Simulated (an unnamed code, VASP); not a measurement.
**Two plane-wave programs on CaF2**

INCAR

```
PREC = Accurate
ENCUT = 600
EDIFF = 1E-6
ISMEAR = 0
SIGMA = 0.05
LREAL = False
LASPH = True
NELM = 120
ALGO = Normal
ISIF = 2
LWAVE = False
LCHARG = False
GGA = PE
NBANDS = 19
GGA_COMPAT = False
```

The input KPOINTS:

```
Automatic mesh
0
Gamma
  8 8 8
```

POSCAR

```
CaF2
1.0
    0.0000000000      2.7552183365      2.7827705199
    2.7552183365      0.0000000000      2.7827705199
    2.7552183365      2.7552183365      0.0000000000
Ca F
1 2
Direct
    0.0000000000      0.0000000000      0.0000000000
    0.2500000000      0.2500000000      0.2500000000
    0.7500000000      0.7500000000      0.7500000000
```

Input for the unnamed code:

```yaml
crystal:
  lattice:
    - [0.0, 2.7552183365, 2.7827705199]
    - [2.7552183365, 0.0, 2.7827705199]
    - [2.7552183365, 2.7552183365, 0.0]
  atoms:
    - { symbol: Ca, position: [0.0, 0.0, 0.0] }
    - { symbol: F, position: [0.25, 0.25, 0.25] }
    - { symbol: F, position: [0.75, 0.75, 0.75] }
basis:
  ecutwfc: 420
kpoints:
  mp_grid: { grid: [8, 8, 8] }
hamiltonian:
  xc: pbe
scf:
  occupations: { method: gaussian, width: 0.05 }
output:
  forces: true
  stress: true
  eigenvalues: true
  write_density: true
  write_potential: true
  elf: true
  volumetric_format: npy
```

Change from the starting cell: strain +0.0100 x Voigt [0, 0, 1, 0, 0, 0], atoms carried along.

Alike in both runs: task single point; functional PBE; k mesh 8 × 8 × 8; occupations gaussian, width 0.05 eV; no spin polarisation.

|  | VASP | unnamed code |
| --- | --- | --- |
| version | VASP 6.6.1 | unnamed code |
| potentials or method | VASP PAW PBE potentials, release 64 (Ca_sv, F), cutoff 600 eV | scalar-relativistic, plane waves, PAW |
| valence electrons in the cell | 24 | 24 |

The unnamed code gave:

| Property | Result |
| --- | --- |
| gap on the k mesh at the Fermi level (eV) | 7.07 |
| least direct gap on the mesh (eV) | 7.31 |
| pressure (GPa) | -0.7 |
| traceless stress, the component that is largest in VASP (GPa) | -0.75 |

Task: Estimate VASP's values.

Result: gap on the k mesh at the Fermi level (eV): 7.05; least direct gap on the mesh (eV): 7.29; pressure (GPa): -0.6; traceless stress, the component that is largest in VASP (GPa): -0.75.

Cost of the runs:

- unnamed code: 2.9 s of wall time on 1 thread of an AMD EPYC 7R43 (Zen 3), started by `dft run input.yaml --threads 1 --pin off --max-ram 2560MiB --backend cpu --events-out ev --progress --plain --runs-dir out`.

Each run was timed once on a shared host, so it is rough. A time includes anything else that the run computed. The unnamed code was a development build.
